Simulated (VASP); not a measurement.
# TiSe3 (P4/mmm) in VASP: relaxation of cell and atoms with PBE

Aim: the relaxation of cell and atoms of TiSe3 with PBE.

Program: VASP 6.6.1. These are calculated values, not measurements. Logs are shortened: lines on timing, memory, paths and dates and some standing lists are left out, and cuts for length are marked.

**1. The cell of the first run**

It takes space group P4/mmm (No. 123, tetragonal). The conventional cell has a = 3.683 Å, b = 3.683 Å, c = 7.389 Å, α = 90.00°, β = 90.00°, γ = 90.00°. Within 3.4 Å of Ti (site symmetry 4/mmm) lie 4 Se at 2.60 Å. Within 3.4 Å of Se (site symmetry 4/mmm) lie 4 Se at 2.60 Å. Within 3.4 Å of Se (site symmetry 4/mmm) lie 4 Ti at 2.60 Å. Se (site symmetry 4/mmm) has 4 Se at 2.60 Å within 3.4 Å.

The cell was generated, and may not be a known phase.

**2. Relaxation of cell and atoms, PBE, collinear spin**

Input file INCAR:

```
SYSTEM = TiSe3
PREC = Accurate
ENCUT = 600
EDIFF = 1E-6
ISMEAR = 0
SIGMA = 0.1
LREAL = .False.
LASPH = .True.
NELM = 150
ALGO = Normal
ISIF = 3
LWAVE = .False.
LCHARG = .False.
ISPIN = 2
MAGMOM = 1 0 0 0
LORBIT = 11
LMAXMIX = 4
GGA = PE
IBRION = 2
NSW = 90
EDIFFG = -0.04
```

Input file KPOINTS:

```
Automatic mesh
0
Gamma
  6 6 4
  0 0 0
```

Input file POSCAR:

```
TiSe3
1.0
    3.6833163400      0.0000000000      0.0000000000
    0.0000000000      3.6833163400      0.0000000000
    0.0000000000      0.0000000000      7.3893708600
Ti Se
1 3
Direct
    0.5000000000      0.5000000000      0.5000000000
    0.0000000000      0.0000000000      0.0000000000
    0.0000000000      0.0000000000      0.5000000000
    0.5000000000      0.5000000000      0.0000000000
```

Potentials or basis: VASP PAW PBE potentials, release 64 (Ti_sv, Se).

The run is started by

```sh
> cat potpaw_PBE.64/Ti_sv/POTCAR potpaw_PBE.64/Se/POTCAR > POTCAR
> mpirun -np 1 vasp_std > vasp.out
```

OUTCAR:

```text
SYSTEM = TiSe3
   PREC = Accurate
   ENCUT = 600
   EDIFF = 1E-6
   ISMEAR = 0
   LREAL = .False.
   LASPH = .True.
   NELM = 150
   ISIF = 3
   ISPIN = 2
   LORBIT = 11
   GGA = PE
   IBRION = 2
   NSW = 90
   EDIFFG = -0.04

 ion  position               nearest neighbor table
   1  0.500  0.500  0.500-   3 2.60   3 2.60   3 2.60   3 2.60
   2  0.000  0.000  0.000-   4 2.60   4 2.60   4 2.60   4 2.60
   3  0.000  0.000  0.500-   1 2.60   1 2.60   1 2.60   1 2.60
   4  0.500  0.500  0.000-   2 2.60   2 2.60   2 2.60   2 2.60

  LATTYP: Found a simple tetragonal cell.
 ALAT       =     3.6833163400
 C/A-ratio  =     2.0061732900

  Lattice vectors:

 A1 = (   3.6833163400,   0.0000000000,   0.0000000000)
 A2 = (   0.0000000000,   3.6833163400,   0.0000000000)
 A3 = (   0.0000000000,   0.0000000000,   7.3893708600)

Analysis of symmetry for initial positions (statically):
=====================================================================
 Subroutine PRICEL returns:
 Original cell was already a primitive cell.

 Routine SETGRP: Setting up the symmetry group for a
 simple tetragonal supercell.

 Subroutine GETGRP returns: Found 16 space group operations
 (whereof 16 operations were pure point group operations)
 out of a pool of 16 trial point group operations.

The static configuration has the point symmetry D_4h.

Analysis of symmetry for dynamics (positions and initial velocities):
=====================================================================
 Subroutine PRICEL returns:
 Original cell was already a primitive cell.

 Routine SETGRP: Setting up the symmetry group for a
 simple tetragonal supercell.

 Subroutine GETGRP returns: Found 16 space group operations
 (whereof 16 operations were pure point group operations)
 out of a pool of 16 trial point group operations.

The dynamic configuration has the point symmetry D_4h.

Analysis of structural, dynamic, and magnetic symmetry:
=====================================================================
 Subroutine PRICEL returns:
 Original cell was already a primitive cell.

 Routine SETGRP: Setting up the symmetry group for a
 simple tetragonal supercell.

 Subroutine GETGRP returns: Found 16 space group operations
 (whereof 16 operations were pure point group operations)
 out of a pool of 16 trial point group operations.

The overall configuration has the point symmetry D_4h.

 Subroutine INISYM returns: Found 16 space group operations
 (whereof 16 operations are pure point group operations),
 and found     1 'primitive' translations

----------------------------------------------------------------------------------------

                                     Primitive cell

  volume of cell :     100.2503

  direct lattice vectors                    reciprocal lattice vectors
     3.683316340  0.000000000  0.000000000     0.271494465  0.000000000  0.000000000
     0.000000000  3.683316340  0.000000000     0.000000000  0.271494465  0.000000000
     0.000000000  0.000000000  7.389370860     0.000000000  0.000000000  0.135329518

  length of vectors
     3.683316340  3.683316340  7.389370860     0.271494465  0.271494465  0.135329518

  position of ions in fractional coordinates (direct lattice)
     0.500000000  0.500000000  0.500000000
     0.000000000  0.000000000  0.000000000
     0.000000000  0.000000000  0.500000000
     0.500000000  0.500000000  0.000000000

  ion indices of the primitive-cell ions
   primitive index   ion index
                 1           1
                 2           2
                 3           3
                 4           4

----------------------------------------------------------------------------------------

 KPOINTS: Automatic mesh

Automatic generation of k-mesh.
 Grid dimensions read from file:
 generate k-points for:    6    6    4

 Generating k-lattice:

  Cartesian coordinates                     Fractional coordinates (reciprocal lattice)
     0.045249078  0.000000000  0.000000000     0.166666667  0.000000000  0.000000000
     0.000000000  0.045249078  0.000000000     0.000000000  0.166666667  0.000000000
     0.000000000  0.000000000  0.033832380     0.000000000  0.000000000  0.250000000

  Length of vectors
     0.045249078  0.045249078  0.033832380

  Shift w.r.t. Gamma in fractional coordinates (k-lattice)
     0.000000000  0.000000000  0.000000000

 Subroutine IBZKPT returns following result:
 ===========================================

 Found     30 irreducible k-points:

 Following reciprocal coordinates:
            Coordinates               Weight
  0.000000  0.000000  0.000000      1.000000
  0.166667  0.000000  0.000000      4.000000
  0.333333  0.000000  0.000000      4.000000
  0.500000  0.000000  0.000000      2.000000
  0.166667  0.166667  0.000000      4.000000
  0.333333  0.166667  0.000000      8.000000
[... 16 lines left out ...]
  0.333333  0.000000  0.500000      4.000000
  0.500000  0.000000  0.500000      2.000000
 [... further k-points ...]
   k-points           NKPTS =     30   k-points in BZ     NKDIM =     30   number of bands    NBANDS=     20
   number of dos      NEDOS =    301   number of ions     NIONS =      4
   total plane-waves  NPLWV =  54000
   dimension x,y,z NGX =    30 NGY =   30 NGZ =   60
   dimension x,y,z NGXF=    60 NGYF=   60 NGZF=  120
   ions per type =               1   3
   NGX,Y,Z   is equivalent  to a cutoff of  13.54, 13.54, 13.50 a.u.
   NGXF,Y,Z  is equivalent  to a cutoff of  27.08, 27.08, 27.00 a.u.
 SYSTEM =  TiSe3
   PREC   = accura    normal or accurate (medium, high low for compatibility)
   ISTART =      0    job   : 0-new  1-cont  2-samecut
   ICHARG =      2    charge: 1-file 2-atom 10-const
   ISPIN  =      2    spin polarized calculation?
   LNONCOLLINEAR =      F non collinear calculations
   LSORBIT =      F    spin-orbit coupling
   LASPH  =      T    aspherical Exc in radial PAW
   ENCUT  =  600.0 eV  44.10 Ry    6.64 a.u.   7.36  7.36 14.76*2*pi/ulx,y,z
   NELM   =    150;   NELMIN=  2; NELMDL= -5     # of ELM steps
   EDIFF  = 0.1E-05   stopping-criterion for ELM
   LREAL  =      F    real-space projection
   EDIFFG = -.4E-01   stopping-criterion for IOM
   NSW    =     90    number of steps for IOM
   IBRION =      2    ionic relax: 0-MD 1-quasi-New 2-CG
   NFREE  =      1    steps in history (QN), initial steepest desc. (CG)
   ISIF   =      3    stress and relaxation
   ISYM   =      2    0-nonsym 1-usesym 2-fastsym
   POTIM  = 0.5000    time-step for ionic-motion
   TEBEG  =    0.0;   TEEND  =   0.0 temperature during run
   PSTRESS=    0.0 pullay stress
   NELECT =      30.0000    total number of electrons
   NUPDOWN=      -1.0000    fix difference up-down
   EMIN   =  10.00;   EMAX   =-10.00  energy-range for DOS
   EFERMI =   0.00;   METHOD = LEGACY
   ISMEAR =     0;   SIGMA  =   0.10  broadening in eV -4-tet -1-fermi 0-gaus
   EFERMI_NEDOS =   21; number of points for ismear=-14 and -15
   IALGO  =     38    algorithm
   IMIX   =      4    mixing-type and parameters
     AMIX     =   0.40;   BMIX     =  1.00
     AMIX_MAG =   1.60;   BMIX_MAG =  1.00
  volume/ion in A,a.u.               =      25.06       169.13
  Fermi-wavevector in a.u.,A,eV,Ry     =   1.095015  2.069278 16.314173  1.199058
  Thomas-Fermi vector in A             =   2.231331
   LORBIT       =     11    0 simple, 1 ext, 2 COOP (PROOUT), +10 PAW based schemes
   GGA     = PE    functional components
   LHFCALC =     F    Hartree Fock is set to
   AEXX    =    0.0000 exact exchange contribution
   IVDW    =     0    specifies the selected vdW correction
   LEPSILON=     F    determine dielectric tensor
   LRPA    =     F    only Hartree local field effects (RPA)
 conjugate gradient relaxation of ions
 spin polarized calculation
 Gauss-broadening in eV      SIGMA  =   0.10
  energy-cutoff  :      600.00
  volume of cell :      100.25
 maximum number of plane-waves:      3397
 NGX is ok and might be reduce to    30

--------------------------------------- Ionic step        1  -------------------------------------------

 number of electron      30.0000000 magnetization       1.3688300

 Free energy of the ion-electron system (eV)
  ---------------------------------------------------
  ext. energy  EPLUGINS =         0.00000000
  ---------------------------------------------------
  free energy    TOTEN  =       -18.81976159 eV

  energy without entropy =      -18.79247820  energy(sigma->0) =      -18.80611990

------------------------ aborting loop because EDIFF is reached ----------------------------------------

  FORCE on cell =-STRESS in cart. coord.  units (eV):
  Direction    XX          YY          ZZ          XY          YZ          ZX
  --------------------------------------------------------------------------------------
  -------------------------------------------------------------------------------------
  Total        1.6292663      1.6292663     -1.4367363      0.0000000      0.0000000      0.0000000
  in kB       26.0385708     26.0385708    -22.9615992      0.0000000      0.0000000      0.0000000
  external PRESSURE =       9.7051808 kB  Pullay stress =       0.0000000 kB
[... 2334 lines left out ...]
     19       7.3424      0.00000
     20       7.3491      0.00000

 [... further k-points ...]

[... ionic steps 4 to 18 ...]

--------------------------------------- Ionic step       19  -------------------------------------------

 number of electron      29.9999992 magnetization       1.9008266

------------------------ aborting loop because EDIFF is reached ----------------------------------------
[... 71 lines left out ...]
--------------------------------------- Ionic step       21  -------------------------------------------

 number of electron      29.9999992 magnetization       1.8511279

 Free energy of the ion-electron system (eV)
  ---------------------------------------------------
  ext. energy  EPLUGINS =         0.00000000
  ---------------------------------------------------
  free energy    TOTEN  =       -19.44554998 eV

  energy without entropy =      -19.42705883  energy(sigma->0) =      -19.43630441

 E-fermi :   6.1774     XC(G=0): -10.2280

 val. band max:        6.1641767233   @ k =   0.5000   0.1667   0.0000
 cond. band min:       6.1815979697   @ k =   0.0000   0.0000   0.5000
 fundamental gap:      0.0174212463
 Fermi energy:         6.1774386135
[... 1141 lines left out ...]
  FREE ENERGIE OF THE ION-ELECTRON SYSTEM (eV)
  ---------------------------------------------------
  free  energy   TOTEN  =       -19.4455499805 eV

  energy  without entropy=      -19.4270588297  energy(sigma->0) =      -19.43630441

 reached required accuracy - stopping structural energy minimisation

 total charge

# of ion       s       p       d       tot
------------------------------------------
    1        2.119   6.043   1.956  10.119
    2        1.538   2.110   0.064   3.712
    3        1.465   2.311   0.045   3.820
    4        1.499   2.215   0.052   3.765
--------------------------------------------------
tot          6.621  12.678   2.117  21.416

 magnetization (x)

# of ion       s       p       d       tot
------------------------------------------
    1        0.014   0.009   1.411   1.434
    2       -0.001   0.082   0.002   0.082
    3       -0.003  -0.043   0.012  -0.035
    4       -0.004  -0.066   0.008  -0.062
--------------------------------------------------
tot          0.005  -0.019   1.433   1.418
```

Run time: 63 min. Hardware: 1 thread of Intel Xeon 8259CL, shared host; peak memory 0.36 GiB.

What came out:

```yaml
Free_energy: -19.4455 eV
Relaxed_volume: 21.14 Å³/atom
Relaxed_cell: a = 3.960 Å, b = 3.960 Å, c = 5.392 Å, α = 90.00°, β = 90.00°, γ = 90.00°
Space_group_after_relaxing_to_0.1_Å: P4/mmm (No. 123)
Energy_gained_by_relaxing: 156.4 meV/atom
Ionic_steps: 21
Pressure_after_relaxing: 0.1 GPa
Net_moment: 1.85 μB per cell
Site_moments: Ti +1.43; Se +0.08, -0.04, -0.06 μB
Valence_electrons_inside_the_program's_atomic_spheres: Ti 10.12; Se 3.71, 3.82, 3.77
```

Step by step:
```csv
step,energy change (eV),largest force (eV/Å),pressure (GPa),volume (Å³)
1,0.0000,0.0000,0.97,100.25
2,-0.0342,0.0000,-2.10,102.42
3,-0.0356,0.0000,-1.59,102.03
4,-0.0778,0.0000,-1.54,99.49
5,-0.2404,0.0000,-0.82,91.78
6,-0.4055,0.0000,8.84,76.06
7,-0.4094,0.0000,1.40,84.63
8,-0.4555,0.0000,3.82,80.99
9,-0.4643,0.0000,5.92,78.53
10,-0.4686,0.0000,5.14,79.36
11,-0.4779,0.0000,5.34,79.05
12,-0.4880,0.0000,5.92,78.36
13,-0.5003,0.0000,5.57,78.64
14,-0.5328,0.0000,4.49,79.51
15,-0.5793,0.0000,2.55,81.27
16,-0.6139,0.0000,-0.35,84.85
17,-0.6140,0.0000,-0.50,85.05
18,-0.6164,0.0000,-0.47,84.99
19,-0.6223,0.0000,-0.25,84.80
20,-0.6249,0.0000,0.30,84.41
21,-0.6258,0.0000,0.06,84.56
```

Final structure:
```
Ti Se
1.0
     3.96023    0.00000    0.00000
     0.00000    3.96023    0.00000
     0.00000    0.00000    5.39174
Ti Se
1 3
Direct
  0.50000 0.50000 0.50000
  0.00000 0.00000 0.00000
  0.00000 0.00000 0.50000
  0.50000 0.50000 0.00000
```

Levels at points of the mesh, in eV from the Fermi level:
Spin up:
| k point | band 14 | band 15 | band 16 | band 17 | band 18 | band 19 |
| --- | --- | --- | --- | --- | --- | --- |
| (0.00, 0.00, 0.00) | -1.44 | -0.40 | -0.40 | -0.15 | 0.58 | 1.53 |
| (0.50, 0.00, 0.00) | -2.02 | -1.93 | -0.24 | -0.19 | 0.30 | 0.95 |
| (0.50, 0.50, 0.00) | -1.17 | -1.17 | 0.48 | 0.63 | 0.75 | 1.86 |
| (0.00, 0.00, 0.50) | -1.68 | -1.35 | -0.14 | 0.00 | 0.00 | 0.89 |
| (0.50, 0.00, 0.50) | -2.59 | -2.40 | -2.37 | 0.31 | 0.49 | 1.02 |
| (0.50, 0.50, 0.50) | -2.12 | -0.26 | -0.26 | 0.48 | 0.84 | 0.85 |
Spin down:
```tsv
k point	band 12	band 13	band 14	band 15	band 16	band 17
(0.00, 0.00, 0.00)	-2.33	-2.33	-0.43	0.65	1.21	1.31
(0.50, 0.00, 0.00)	-2.57	-2.44	-1.90	-1.80	1.48	1.49
(0.50, 0.50, 0.00)	-3.82	-3.15	0.17	0.17	1.28	1.59
(0.00, 0.00, 0.50)	-2.93	-2.73	-1.50	-0.30	0.66	1.41
(0.50, 0.00, 0.50)	-2.68	-2.52	-2.51	-2.33	-2.28	1.59
(0.50, 0.50, 0.50)	-4.25	-2.15	-2.01	1.43	1.43	1.53
```

Caveat: the volume moved by over 15 % at a fixed basis, so the end points are rough.
